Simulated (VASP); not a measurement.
Input of a VASP 6.6.1 run:

The input INCAR:

```
PREC = Accurate ; ENCUT = 520
EDIFF = 1E-6 ; ISMEAR = 0
SIGMA = 0.02 ; LREAL = Auto
LASPH = T ; NELM = 100
ALGO = Normal ; ISIF = 2
LWAVE = F ; LCHARG = F
GGA = PE ; NBANDS = 86
```

The input KPOINTS:

```
Automatic mesh
0
Gamma
  4 4 4
```

Contents of POSCAR:

```
CsPb2Br5
1.0
   -4.2164239252      4.2164239252      7.3661239616
    4.2164239252     -4.2164239252      7.3661239616
    4.2164239252      4.2164239252     -7.3661239616
Cs Pb Br
2 4 10
Direct
    0.7500000000      0.7500000000      0.0000000000
    0.2500000000      0.2500000000      0.0000000000
    0.6633866300      0.8366133700      0.5000000000
    0.3366133700      0.1633866300      0.5000000000
    0.8366133700      0.3366133700      0.1732267399
    0.1633866300      0.6633866300      0.8267732601
    0.5000000000      0.5000000000      0.0000000000
    0.0000000000      0.0000000000      0.0000000000
    0.7161561645      0.5180414999      0.5000000000
    0.2838438355      0.4819585001      0.5000000000
    0.0180414999      0.2161561645      0.5000000000
    0.9819585001      0.7838438355      0.5000000000
    0.5180414999      0.0180414999      0.8018853354
    0.4819585001      0.9819585001      0.1981146646
    0.2161561645      0.7161561645      0.1981146646
    0.7838438355      0.2838438355      0.8018853354
```

Potentials or basis: VASP PAW PBE potentials, release 64 (Cs_sv, Pb_d, Br).

The run is started by

```bash
$ cat potpaw_PBE.64/Cs_sv/POTCAR potpaw_PBE.64/Pb_d/POTCAR potpaw_PBE.64/Br/POTCAR > POTCAR
$ mpirun -np 1 vasp_std > vasp.out
```

(1) What does it give for the largest force?

(2) Estimate the band gap on the k mesh.

## Answers

(1) 0.005 eV/Å.

(2) 3.02 eV (least direct gap 3.25 eV).

Caveat: spin-orbit coupling is left out, which moves the levels of the heavy elements.

Cost: the PBE single point behind this (16 atoms in its input) took 16 min of wall time on one MPI rank of Intel Xeon Platinum 8259CL (Skylake/Cascade Lake). The host was shared with other jobs.
